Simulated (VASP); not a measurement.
# Tm2N (P4/mmm) in VASP: relaxation of cell and atoms with PBE

Aim: the relaxation of cell and atoms of Tm2N with PBE.

All numbers are computed with VASP 6.6.1; they aren't measurements. Logs are shortened: lines on timing, memory, paths and dates and some standing lists are left out, and cuts for length are marked.

## 1. The cell of the first run

The structure is tetragonal, space group P4/mmm (No. 123). The conventional cell has a = 3.227 Å, b = 3.227 Å, c = 7.322 Å, α = 90.00°, β = 90.00°, γ = 90.00°. Tm (site symmetry 4/mmm) has 4 N at 2.28 Å within 3.0 Å. Tm (site symmetry 4/mmm) has 10 Tm at 3.23 to 4.56 Å and 8 N at 4.31 Å within 4.6 Å. Within 3.0 Å of N (site symmetry 4/mmm) lie 4 Tm at 2.28 Å.

The cell was generated, and may not be a known phase.

## 2. Relaxation of cell and atoms, PBE

The input, INCAR:

```
ALGO = Normal ; EDIFF = 1E-7
EDIFFG = -0.01 ; ENCUT = 600
GGA = PE ; GGA_COMPAT = F
IBRION = 2 ; ISIF = 3
ISMEAR = 0 ; LASPH = T
LCHARG = F ; LMAXMIX = 6
LREAL = F ; LWAVE = F
NELM = 200 ; NELMIN = 4
NSW = 100 ; PREC = Accurate
SIGMA = 0.1
```

The input, KPOINTS:

```
k-points
0
Gamma
  14 14 6
```

The input, POSCAR:

```
Tm2N
1.0
    3.2269809339      0.0000000000      0.0000000000
    0.0000000000      3.2269809339      0.0000000000
    0.0000000000      0.0000000000      7.3215795939
Tm N
2 1
Direct
    0.0000000000      0.0000000000      0.0000000000
    0.0000000000      0.0000000000      0.5000000000
    0.5000000000      0.5000000000      0.0000000000
```

Potentials or basis: VASP PAW PBE potentials, release 64 (Tm_3, N), 4f in core.

Launch:

```sh
$ cat potpaw_PBE.64/Tm_3/POTCAR potpaw_PBE.64/N/POTCAR > POTCAR
$ mpirun -np 1 vasp_std > vasp.out
```

OUTCAR:

```text
EDIFF = 1E-7
   EDIFFG = -0.01
   ENCUT = 600
   GGA = PE
   IBRION = 2
   ISIF = 3
   ISMEAR = 0
   LASPH = T
   LREAL = F
   NELM = 200
   NELMIN = 4
   NSW = 100
   PREC = Accurate

 ion  position               nearest neighbor table
   1  0.000  0.000  0.000-   3 2.28   3 2.28   3 2.28   3 2.28   2 3.66   2 3.66
   2  0.000  0.000  0.500-   1 3.66   1 3.66
   3  0.500  0.500  0.000-   1 2.28   1 2.28   1 2.28   1 2.28

  LATTYP: Found a simple tetragonal cell.
 ALAT       =     3.2269809339
 C/A-ratio  =     2.2688636047

  Lattice vectors:

 A1 = (   3.2269809339,   0.0000000000,   0.0000000000)
 A2 = (   0.0000000000,   3.2269809339,   0.0000000000)
 A3 = (   0.0000000000,   0.0000000000,   7.3215795939)

Analysis of symmetry for initial positions (statically):
=====================================================================
 Subroutine PRICEL returns:
 Original cell was already a primitive cell.

 Routine SETGRP: Setting up the symmetry group for a
 simple tetragonal supercell.

 Subroutine GETGRP returns: Found 16 space group operations
 (whereof 16 operations were pure point group operations)
 out of a pool of 16 trial point group operations.

The static configuration has the point symmetry D_4h.

Analysis of symmetry for dynamics (positions and initial velocities):
=====================================================================
 Subroutine PRICEL returns:
 Original cell was already a primitive cell.

 Routine SETGRP: Setting up the symmetry group for a
 simple tetragonal supercell.

 Subroutine GETGRP returns: Found 16 space group operations
 (whereof 16 operations were pure point group operations)
 out of a pool of 16 trial point group operations.

The dynamic configuration has the point symmetry D_4h.

 Subroutine INISYM returns: Found 16 space group operations
 (whereof 16 operations are pure point group operations),
 and found     1 'primitive' translations

----------------------------------------------------------------------------------------

                                     Primitive cell

  volume of cell :      76.2426

  direct lattice vectors                    reciprocal lattice vectors
     3.226980934  0.000000000  0.000000000     0.309887173  0.000000000  0.000000000
     0.000000000  3.226980934  0.000000000     0.000000000  0.309887173  0.000000000
     0.000000000  0.000000000  7.321579594     0.000000000  0.000000000  0.136582549

  length of vectors
     3.226980934  3.226980934  7.321579594     0.309887173  0.309887173  0.136582549

  position of ions in fractional coordinates (direct lattice)
[... 106 lines left out ...]
   GGA     = PE    functional components
   LHFCALC =     F    Hartree Fock is set to
   AEXX    =    0.0000 exact exchange contribution
   IVDW    =     0    specifies the selected vdW correction
   LEPSILON=     F    determine dielectric tensor
   LRPA    =     F    only Hartree local field effects (RPA)
 conjugate gradient relaxation of ions
 non-spin polarized calculation
 Gauss-broadening in eV      SIGMA  =   0.10
  energy-cutoff  :      600.00
  volume of cell :       76.24
 maximum number of plane-waves:      2573
 NGX is ok and might be reduce to    28
   NGX = 13   NGY = 13   NGZ = 29

--------------------------------------- Ionic step        1  -------------------------------------------

 number of electron      23.0000001 magnetization

 Free energy of the ion-electron system (eV)
  ---------------------------------------------------
  ext. energy  EPLUGINS =         0.00000000
  ---------------------------------------------------
  free energy    TOTEN  =       -17.83625205 eV

  energy without entropy =      -17.82500546  energy(sigma->0) =      -17.83062876

------------------------ aborting loop because EDIFF is reached ----------------------------------------

  FORCE on cell =-STRESS in cart. coord.  units (eV):
  Direction    XX          YY          ZZ          XY          YZ          ZX
  --------------------------------------------------------------------------------------
  -------------------------------------------------------------------------------------
  Total        0.5694293      0.5694293      0.1663294      0.0000000      0.0000000      0.0000000
  in kB       11.9661055     11.9661055      3.4952801      0.0000000      0.0000000      0.0000000
  external PRESSURE =       9.1424970 kB  Pullay stress =       0.0000000 kB
[... 135 lines left out ...]
--------------------------------------- Ionic step        5  -------------------------------------------

 number of electron      23.0000002 magnetization

 Free energy of the ion-electron system (eV)
  ---------------------------------------------------
  ext. energy  EPLUGINS =         0.00000000
  ---------------------------------------------------
  free energy    TOTEN  =       -17.83910204 eV

  energy without entropy =      -17.82783415  energy(sigma->0) =      -17.83346810

 E-fermi :   1.9836     XC(G=0):  -9.2975

 val. band max:        1.9707596084   @ k =   0.1429   0.0000   0.0000
 cond. band min:       1.9843164230   @ k =   0.2143   0.1429   0.0000
 fundamental gap:      0.0135568147
 Fermi energy:         1.9835617370

 k-point     1 :       0.0000    0.0000    0.0000
  band No.  band energies     occupation
      1     -24.4135      2.00000
      2     -23.9146      2.00000
      3     -23.9146      2.00000
      4     -22.2825      2.00000
      5     -21.5110      2.00000
      6     -21.5110      2.00000
      7     -10.9501      2.00000
      8      -2.3376      2.00000
      9      -0.1867      2.00000
     10       1.2230      2.00000
     11       1.6011      2.00000
     12       2.1343      0.03298
     13       2.1343      0.03298
     14       3.4037      0.00000
[... 401 lines left out ...]
      2     -24.3397      2.00000
      3     -24.0947      2.00000
      4     -22.1974      2.00000
      5     -22.1044      2.00000
      6     -21.7096      2.00000
      7      -9.8418      2.00000
      8      -1.0093      2.00000
      9      -0.1316      2.00000
     10       0.6149      2.00000
     11       0.7376      2.00000
     12       2.4561      0.00000
     13       2.8544      0.00000
     14       3.2787      0.00000
     15       3.6571      0.00000

 [... further k-points ...]

------------------------ aborting loop because EDIFF is reached ----------------------------------------

  FORCE on cell =-STRESS in cart. coord.  units (eV):
  Direction    XX          YY          ZZ          XY          YZ          ZX
  --------------------------------------------------------------------------------------
  -------------------------------------------------------------------------------------
  Total       -0.0054316     -0.0054316      0.0296356      0.0000000      0.0000000      0.0000000
  in kB       -0.1125544     -0.1125544      0.6141170      0.0000000      0.0000000      0.0000000
  external PRESSURE =       0.1296694 kB  Pullay stress =       0.0000000 kB
[... 18 lines left out ...]
  FREE ENERGIE OF THE ION-ELECTRON SYSTEM (eV)
  ---------------------------------------------------
  free  energy   TOTEN  =       -17.8391020400 eV

  energy  without entropy=      -17.8278341525  energy(sigma->0) =      -17.83346810

 reached required accuracy - stopping structural energy minimisation
```

CONTCAR:

```text
Tm2N
   1.00000000000000
     3.2400242810789712    0.0000000000000000   -0.0000000000000000
     0.0000000000000000    3.2400242810789712    0.0000000000000000
     0.0000000000000000    0.0000000000000000    7.3650573762942235
  Tm              N
     2     1
Direct
     0.0000000000000000    0.0000000000000000    0.0000000000000000
     0.0000000000000000    0.0000000000000000    0.5000000000000000
     0.5000000000000000    0.5000000000000000    0.0000000000000000

  0.00000000E+00  0.00000000E+00  0.00000000E+00
  0.00000000E+00  0.00000000E+00  0.00000000E+00
  0.00000000E+00  0.00000000E+00  0.00000000E+00
```

Wall time 5 min (1 thread of Intel Xeon 6975P-C (Granite Rapids), shared host); peak memory 0.36 GiB.

Results:

```yaml
Free_energy: -17.8391 eV
Relaxed_volume: 25.77 Å³/atom
Relaxed_cell: a = 3.240 Å, b = 3.240 Å, c = 7.365 Å, α = 90.00°, β = 90.00°, γ = 90.00°
Space_group_after_relaxing_to_0.1_Å: P4/mmm (No. 123)
Energy_gained_by_relaxing: 0.9 meV/atom
Ionic_steps: 5
Pressure_after_relaxing: 0.0 GPa
Band_gap_on_the_k_mesh: zero (an odd number of electrons rules out a gap without spin polarisation)
```

Step by step:
```tsv
step	energy change (eV)	largest force (eV/Å)	pressure (GPa)	volume (Å³)
1	0.0000	0.0000	0.91	76.24
2	0.0009	0.0000	-0.89	77.85
3	-0.0025	0.0000	0.06	76.98
4	-0.0027	0.0000	0.04	77.11
5	-0.0028	0.0000	0.01	77.32
```

Final structure:
```
Tm N
1.0
     3.24002    0.00000    0.00000
     0.00000    3.24002    0.00000
     0.00000    0.00000    7.36506
Tm N
2 1
Direct
  0.00000 0.00000 0.00000
  0.00000 0.00000 0.50000
  0.50000 0.50000 0.00000
```

Levels at points of the mesh, in eV from the Fermi level:
```tsv
k point	band 8	band 9	band 10	band 11	band 12	band 13	band 14	band 15
(0.00, 0.00, 0.00)	-4.32	-2.17	-0.76	-0.38	0.15	0.15	1.42	2.01
(0.50, 0.00, 0.00)	-4.02	-2.61	-2.32	-1.47	0.41	0.42	0.85	3.03
(0.50, 0.50, 0.00)	-1.36	-0.71	-0.71	-0.58	0.38	0.38	0.91	3.30
(0.00, 0.00, 0.50)	-4.38	-1.52	-1.01	-0.37	0.15	0.15	1.12	1.39
(0.50, 0.00, 0.50)	-3.97	-2.44	-2.32	-1.37	-0.37	1.12	1.36	1.49
(0.50, 0.50, 0.50)	-1.53	-0.77	-0.77	-0.33	0.99	0.99	1.89	1.89
```

Caveat: spin-orbit coupling is left out, which moves the levels of the heavy elements; the 4f electrons are frozen in the core, so they carry no moment and show no levels; the run has no spin polarisation. With open d or f shells a metallic result of PBE can be an artefact of self-interaction; +U or a hybrid may open a gap.
